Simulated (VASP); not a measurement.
# PtSe2 in VASP: further runs

Runs on PtSe2. Level: PBE+D3(BJ). Tasks: single point.

All numbers are computed with VASP 6.6.1; they aren't measurements. Logs are shortened: lines on timing, memory, paths and dates and some standing lists are left out, and cuts for length are marked.

### 1 The cell of the first run

The cell holds a sheet with vacuum, 3 atoms: a = 3.708 Å, b = 3.708 Å, c = 28.960 Å, α = 90.00°, β = 90.00°, γ = 120.00°.

### 2 Single point, PBE+D3(BJ)

The input, INCAR:

```
SYSTEM = PtSe2
ALGO = Normal
DIPOL = 0.5 0.5 0.355
EDIFF = 1E-6
ENCUT = 400
GGA = PE
GGA_COMPAT = .False.
IDIPOL = 3
ISIF = 2
ISMEAR = 0
IVDW = 12
LASPH = .True.
LCHARG = .False.
LDIPOL = .True.
LREAL = .False.
LWAVE = .False.
NBANDS = 18
NELM = 120
NELMDL = -8
PREC = Accurate
SIGMA = 0.02
```

The input, KPOINTS:

```
k-points
0
Gamma
  12 12 1
  0 0 0
```

The input, POSCAR:

```
PtSe2
1.0
    3.7076661525      0.0000000000      0.0000000000
   -1.8538330763      3.2109330768      0.0000000000
    0.0000000000      0.0000000000     28.9599999964
Se Pt
2 1
Direct
    0.6666666667      0.3333333333      0.3095899897
    0.3333333333      0.6666666667      0.4010453695
    0.0000000000      0.0000000000      0.3553176796
```

Potentials or basis: VASP PAW PBE potentials, release 64 (Se, Pt).

On the command line:

```bash
$ cat potpaw_PBE.64/Se/POTCAR potpaw_PBE.64/Pt/POTCAR > POTCAR
$ mpirun -np 1 vasp_std > vasp.out
```

OUTCAR:

```text
SYSTEM = PtSe2
   EDIFF = 1E-6
   ENCUT = 400
   GGA = PE
   ISIF = 2
   ISMEAR = 0
   IVDW = 12
   LASPH = .True.
   LREAL = .False.
   NELM = 120
   NELMDL = -8
   PREC = Accurate
 IVDW          = 12

 ion  position               nearest neighbor table
   1  0.667  0.333  0.310-   3 2.52   3 2.52   3 2.52
   2  0.333  0.667  0.401-   3 2.52   3 2.52   3 2.52
   3  0.000  0.000  0.355-   1 2.52   2 2.52   1 2.52   2 2.52   1 2.52   2 2.52

  LATTYP: Found a hexagonal cell.
 ALAT       =     3.7076661525
 C/A-ratio  =     7.8108434808

  Lattice vectors:

 A1 = (   3.7076661525,   0.0000000000,   0.0000000000)
 A2 = (  -1.8538330763,   3.2109330768,   0.0000000000)
 A3 = (   0.0000000000,   0.0000000000,  28.9599999964)

Analysis of symmetry for initial positions (statically):
=====================================================================
 Subroutine PRICEL returns:
 Original cell was already a primitive cell.

 Routine SETGRP: Setting up the symmetry group for a
 hexagonal supercell.

 Subroutine GETGRP returns: Found 12 space group operations
 (whereof  6 operations were pure point group operations)
 out of a pool of 24 trial point group operations.

The static configuration has the point symmetry C_3v.
 The point group associated with its full space group is D_3d.

Analysis of symmetry for dynamics (positions and initial velocities):
=====================================================================
 Subroutine PRICEL returns:
 Original cell was already a primitive cell.

 Routine SETGRP: Setting up the symmetry group for a
 hexagonal supercell.

 Subroutine GETGRP returns: Found 12 space group operations
 (whereof  6 operations were pure point group operations)
 out of a pool of 24 trial point group operations.

The dynamic configuration has the point symmetry C_3v.
 The point group associated with its full space group is D_3d.

 Subroutine INISYM returns: Found 12 space group operations
 (whereof  6 operations are pure point group operations),
 and found     1 'primitive' translations

----------------------------------------------------------------------------------------

                                     Primitive cell

  volume of cell :     344.7708

  direct lattice vectors                    reciprocal lattice vectors
     3.707666152  0.000000000  0.000000000     0.269711446  0.155717976  0.000000000
    -1.853833076  3.210933077  0.000000000     0.000000000  0.311435952  0.000000000
     0.000000000  0.000000000 28.959999996     0.000000000  0.000000000  0.034530387

  length of vectors
     3.707666152  3.707666153 28.959999996     0.311435952  0.311435952  0.034530387

  position of ions in fractional coordinates (direct lattice)
     0.666666667  0.333333333  0.309589990
     0.333333333  0.666666667  0.401045369
     0.000000000  0.000000000  0.355317680

  ion indices of the primitive-cell ions
   primitive index   ion index
                 1           1
                 2           2
                 3           3

----------------------------------------------------------------------------------------

 KPOINTS: k-points

Automatic generation of k-mesh.
 Grid dimensions read from file:
 generate k-points for:   12   12    1

 Generating k-lattice:

  Cartesian coordinates                     Fractional coordinates (reciprocal lattice)
     0.022475954  0.012976498  0.000000000     0.083333333  0.000000000  0.000000000
     0.000000000  0.025952996  0.000000000     0.000000000  0.083333333  0.000000000
     0.000000000  0.000000000  0.034530387     0.000000000  0.000000000  1.000000000

  Length of vectors
     0.025952996  0.025952996  0.034530387

  Shift w.r.t. Gamma in fractional coordinates (k-lattice)
     0.000000000  0.000000000  0.000000000

 Subroutine IBZKPT returns following result:
 ===========================================

 Found     19 irreducible k-points:

 Following reciprocal coordinates:
            Coordinates               Weight
  0.000000  0.000000  0.000000      1.000000
  0.083333  0.000000  0.000000      6.000000
  0.166667  0.000000  0.000000      6.000000
  0.250000  0.000000  0.000000      6.000000
  0.333333  0.000000  0.000000      6.000000
  0.416667  0.000000  0.000000      6.000000
[... 11 lines left out ...]
  0.333333  0.250000  0.000000     12.000000
  0.333333  0.333333  0.000000      2.000000
   k-points           NKPTS =     19   k-points in BZ     NKDIM =     19   number of bands    NBANDS=     18
   number of dos      NEDOS =    301   number of ions     NIONS =      3
   total plane-waves  NPLWV = 110592
   dimension x,y,z NGX =    24 NGY =   24 NGZ =  192
   dimension x,y,z NGXF=    48 NGYF=   48 NGZF=  384
   ions per type =               2   1
   NGX,Y,Z   is equivalent  to a cutoff of  10.76, 10.76, 11.02 a.u.
   NGXF,Y,Z  is equivalent  to a cutoff of  21.52, 21.52, 22.04 a.u.
 SYSTEM =  PtSe2
   PREC   = accura    normal or accurate (medium, high low for compatibility)
   ISTART =      0    job   : 0-new  1-cont  2-samecut
   ICHARG =      2    charge: 1-file 2-atom 10-const
   ISPIN  =      1    spin polarized calculation?
   LNONCOLLINEAR =      F non collinear calculations
   LSORBIT =      F    spin-orbit coupling
   LASPH  =      T    aspherical Exc in radial PAW
   ENCUT  =  400.0 eV  29.40 Ry    5.42 a.u.   6.05  6.05 47.23*2*pi/ulx,y,z
   NELM   =    120;   NELMIN=  2; NELMDL= -8     # of ELM steps
   EDIFF  = 0.1E-05   stopping-criterion for ELM
   LREAL  =      F    real-space projection
   EDIFFG = 0.1E-04   stopping-criterion for IOM
   NSW    =      0    number of steps for IOM
   IBRION =     -1    ionic relax: 0-MD 1-quasi-New 2-CG
   NFREE  =      0    steps in history (QN), initial steepest desc. (CG)
   ISIF   =      2    stress and relaxation
   ISYM   =      2    0-nonsym 1-usesym 2-fastsym
   POTIM  = 0.5000    time-step for ionic-motion
   TEBEG  =    0.0;   TEEND  =   0.0 temperature during run
   PSTRESS=    0.0 pullay stress
   NELECT =      22.0000    total number of electrons
   NUPDOWN=      -1.0000    fix difference up-down
   EMIN   =  10.00;   EMAX   =-10.00  energy-range for DOS
   EFERMI =   0.00;   METHOD = LEGACY
   ISMEAR =     0;   SIGMA  =   0.02  broadening in eV -4-tet -1-fermi 0-gaus
   EFERMI_NEDOS =   21; number of points for ismear=-14 and -15
   IALGO  =     38    algorithm
   IMIX   =      4    mixing-type and parameters
     AMIX     =   0.40;   BMIX     =  1.00
     AMIX_MAG =   1.60;   BMIX_MAG =  1.00
  volume/ion in A,a.u.               =     114.92       775.54
  Fermi-wavevector in a.u.,A,eV,Ry     =   0.654193  1.236245  5.822856  0.427968
  Thomas-Fermi vector in A             =   1.724673
   LORBIT       =      0    0 simple, 1 ext, 2 COOP (PROOUT), +10 PAW based schemes
   GGA     = PE    functional components
   LHFCALC =     F    Hartree Fock is set to
   AEXX    =    0.0000 exact exchange contribution
   IVDW    =    12    specifies the selected vdW correction
   LEPSILON=     F    determine dielectric tensor
   LRPA    =     F    only Hartree local field effects (RPA)
 non-spin polarized calculation
 Gauss-broadening in eV      SIGMA  =   0.02
  energy-cutoff  :      400.00
  volume of cell :      344.77
 maximum number of plane-waves:      6372
   NGX = 13   NGY = 13   NGZ = 95

 dipolmoment           0.000000      0.000000     -0.000002 electrons x Angstroem

 number of electron      21.9999995 magnetization

 dipolmoment           0.000000      0.000000      0.000003 electrons x Angstroem

 Free energy of the ion-electron system (eV)
  ---------------------------------------------------
  ext. energy  EPLUGINS =         0.00000000
  ---------------------------------------------------
  free energy    TOTEN  =       -14.28761493 eV

  energy without entropy =      -14.28761493  energy(sigma->0) =      -14.28761493

 E-fermi :  -3.5393     XC(G=0):  -2.3577

 val. band max:       -3.6941845818   @ k =   0.0833   0.0000   0.0000
 cond. band min:      -2.3252002042   @ k =   0.2500   0.0000   0.0000
 fundamental gap:      1.3689843777
 Fermi energy:        -3.5393116689

 k-point     1 :       0.0000    0.0000    0.0000
  band No.  band energies     occupation
      1     -17.7400      2.00000
      2     -15.9754      2.00000
      3      -8.8457      2.00000
      4      -8.7893      2.00000
      5      -8.7893      2.00000
      6      -6.5756      2.00000
[... 10 lines left out ...]
     17       1.9484      0.00000
     18       2.4139      0.00000

 k-point     2 :       0.0833    0.0000    0.0000
  band No.  band energies     occupation
      1     -17.6650      2.00000
      2     -15.9788      2.00000
      3      -8.8085      2.00000
      4      -8.7674      2.00000
      5      -8.7444      2.00000
      6      -6.6800      2.00000
[... 10 lines left out ...]
     17       2.3013      0.00000
     18       2.5494      0.00000

 k-point     3 :       0.1667    0.0000    0.0000
  band No.  band energies     occupation
      1     -17.4494      2.00000
      2     -15.9893      2.00000
      3      -8.8312      2.00000
      4      -8.6261      2.00000
      5      -8.5533      2.00000
      6      -7.0640      2.00000
[... 10 lines left out ...]
     17       2.6216      0.00000
     18       2.7353      0.00000

 k-point     4 :       0.2500    0.0000    0.0000
  band No.  band energies     occupation
      1     -17.1243      2.00000
      2     -16.0072      2.00000
      3      -8.8362      2.00000
      4      -8.4858      2.00000
      5      -8.3073      2.00000
      6      -7.6367      2.00000
[... 10 lines left out ...]
     17       2.9141      0.00000
     18       3.2279      0.00000

 k-point     5 :       0.3333    0.0000    0.0000
  band No.  band energies     occupation
      1     -16.7507      2.00000
      2     -16.0310      2.00000
      3      -9.0966      2.00000
      4      -8.3934      2.00000
      5      -8.3018      2.00000
      6      -7.5930      2.00000
[... 10 lines left out ...]
     17       3.4572      0.00000
     18       3.6772      0.00000

 k-point     6 :       0.4167    0.0000    0.0000
  band No.  band energies     occupation
      1     -16.4274      2.00000
      2     -16.0595      2.00000
      3      -9.6080      2.00000
      4      -8.3672      2.00000
      5      -8.0253      2.00000
      6      -7.3798      2.00000
[... 10 lines left out ...]
     17       3.9044      0.00000
     18       4.5386      0.00000

 k-point     7 :       0.5000    0.0000    0.0000
  band No.  band energies     occupation
      1     -16.2853      2.00000
      2     -16.0824      2.00000
      3      -9.8265      2.00000
      4      -8.3665      2.00000
      5      -7.6884      2.00000
      6      -7.5091      2.00000
[... 10 lines left out ...]
     17       4.4829      0.00000
     18       4.9999      0.00000

 k-point     8 :       0.0833    0.0833    0.0000
  band No.  band energies     occupation
      1     -17.5195      2.00000
      2     -15.9858      2.00000
      3      -8.8189      2.00000
      4      -8.6751      2.00000
      5      -8.6193      2.00000
      6      -6.8314      2.00000
[... 10 lines left out ...]
     17       2.6319      0.00000
     18       2.8142      0.00000
[... 124 lines left out ...]
     17       3.9321      0.00000
     18       4.0791      0.00000

 k-point    15 :       0.3333    0.1667    0.0000
  band No.  band energies     occupation
      1     -16.3177      2.00000
      2     -16.0607      2.00000
      3      -9.3698      2.00000
      4      -8.5300      2.00000
      5      -7.9086      2.00000
      6      -7.3084      2.00000
[... 10 lines left out ...]
     17       4.4861      0.00000
     18       4.8256      0.00000

 k-point    16 :       0.4167    0.1667    0.0000
  band No.  band energies     occupation
      1     -16.1898      2.00000
      2     -16.0822      2.00000
      3      -9.5482      2.00000
      4      -8.5294      2.00000
      5      -7.7459      2.00000
      6      -7.2905      2.00000
[... 10 lines left out ...]
     17       4.6246      0.00000
     18       4.8023      0.00000

 k-point    17 :       0.2500    0.2500    0.0000
  band No.  band energies     occupation
      1     -16.3273      2.00000
      2     -16.0546      2.00000
      3      -9.1158      2.00000
      4      -8.5480      2.00000
      5      -8.1164      2.00000
      6      -7.4346      2.00000
[... 10 lines left out ...]
     17       4.7325      0.00000
     18       4.7986      0.00000

 k-point    18 :       0.3333    0.2500    0.0000
  band No.  band energies     occupation
      1     -16.1436      2.00000
      2     -16.0720      2.00000
      3      -9.2211      2.00000
      4      -8.5824      2.00000
      5      -8.2071      2.00000
      6      -7.2770      2.00000
[... 10 lines left out ...]
     17       4.9473      0.00000
     18       5.3834      0.00000

 k-point    19 :       0.3333    0.3333    0.0000
  band No.  band energies     occupation
      1     -16.0769      2.00000
      2     -16.0769      2.00000
      3      -8.9794      2.00000
      4      -8.6032      2.00000
      5      -8.6032      2.00000
      6      -7.1718      2.00000
[... 10 lines left out ...]
     17       5.0786      0.00000
     18       5.3107      0.00000

------------------------ aborting loop because EDIFF is reached ----------------------------------------

 vacuum level on the upper side and lower side of the slab       (xc-potential included)        -0.007        -0.007

 Edisp (eV)   -0.89557

 E8    (eV) :    -0.4114

  FORCE on cell =-STRESS in cart. coord.  units (eV):
  Direction    XX          YY          ZZ          XY          YZ          ZX
  --------------------------------------------------------------------------------------
  -------------------------------------------------------------------------------------
  Total      -0.05078    -0.05078    -0.03340     0.00000     0.00000     0.00000
  in kB      -0.23598    -0.23598    -0.15521     0.00000     0.00000     0.00000
  external pressure =       -0.21 kB  Pullay stress =        0.00 kB

 VOLUME and BASIS-vectors are now :
 -----------------------------------------------------------------------------
  energy-cutoff  :      400.00
  volume of cell :      344.77
      direct lattice vectors                 reciprocal lattice vectors
     3.707666152  0.000000000  0.000000000     0.269711446  0.155717976  0.000000000
    -1.853833076  3.210933077  0.000000000     0.000000000  0.311435952  0.000000000
     0.000000000  0.000000000 28.959999996     0.000000000  0.000000000  0.034530387

 POSITION                                       TOTAL-FORCE (eV/Angst)
 -----------------------------------------------------------------------------------
      1.85383      1.07031      8.96573         0.000000     -0.000000      0.001523
     -0.00000      2.14062     11.61427        -0.000000     -0.000000     -0.001523
      0.00000      0.00000     10.29000         0.000000      0.000000     -0.000000
 -----------------------------------------------------------------------------------
    total drift:                                0.000000      0.000000      0.000056

  FREE ENERGIE OF THE ION-ELECTRON SYSTEM (eV)
  ---------------------------------------------------
  free  energy   TOTEN  =       -15.1831824184 eV

  energy  without entropy=      -15.1831824184  energy(sigma->0) =      -15.18318242

 vacuum level on the upper side and lower side of the slab         1.951         1.951
```

Wall time 95 s (1 thread of Intel Xeon 8481C, shared host); peak memory 0.35 GiB.

Results:

* Free energy: -15.1832 eV
* Band gap on the k mesh: 1.37 eV (least direct gap 1.66 eV)
* Dispersion energy per atom: -0.299 eV

Caveat: spin-orbit coupling is left out, which moves the levels of the heavy elements.

### 3 Single point, PBE+D3(BJ)

This run uses another cell than the first one.

The input, INCAR:

```
ALGO = Normal ; DIPOL = 0.5 0.5 0.500
EDIFF = 1E-6 ; ENCUT = 400
GGA = PE ; GGA_COMPAT = F
IDIPOL = 3 ; ISIF = 2
ISMEAR = 0 ; IVDW = 12
LASPH = T ; LCHARG = F
LDIPOL = T ; LREAL = F
LWAVE = F ; NBANDS = 18
NELM = 120 ; NELMDL = -8
PREC = Accurate ; SIGMA = 0.02
```

The input, KPOINTS:

```
k-points
0
Gamma
  12 12 1
```

The input, POSCAR:

```
PtSe2
1.0
    3.7270000000      0.0000000000      0.0000000000
   -1.8635000000      3.2276766799      0.0000000000
    0.0000000000      0.0000000000     20.5800000000
Se Pt
2 1
Direct
    0.6666666667      0.3333333333      0.4373177843
    0.3333333333      0.6666666667      0.5626822157
    0.0000000000      0.0000000000      0.5000000000
```

Potentials or basis: VASP PAW PBE potentials, release 64 (Se, Pt).

On the command line:

```bash
$ cat potpaw_PBE.64/Se/POTCAR potpaw_PBE.64/Pt/POTCAR > POTCAR
$ mpirun -np 1 vasp_std > vasp.out
```

It took 92 s on 1 thread of Intel Xeon 8481C, shared host; peak memory 0.28 GiB.

It converged, with:

* Free energy: -15.1753 eV
* Largest force: 0.276 eV/Å
* Band gap on the k mesh: 1.43 eV (least direct gap 1.59 eV)
* Dispersion energy per atom: -0.297 eV

Forces in eV/Å, atoms in the order of the input:
```
Se   0.000  0.000 -0.276
Se   0.000  0.000  0.276
Pt   0.000  0.000  0.000
```

Levels at points of the mesh, in eV from the valence-band top:
```csv
k point,band 7,band 8,band 9,band 10,band 11,band 12,band 13,band 14,band 15,band 16
"(0.00, 0.00, 0.00)",-2.87,-1.18,-0.56,-0.01,-0.01,3.05,3.05,4.58,5.25,5.65
"(0.50, 0.00, 0.00)",-2.35,-2.30,-1.96,-1.88,-1.36,2.45,2.80,4.78,6.23,7.70
```

Caveat: spin-orbit coupling is left out, which moves the levels of the heavy elements.
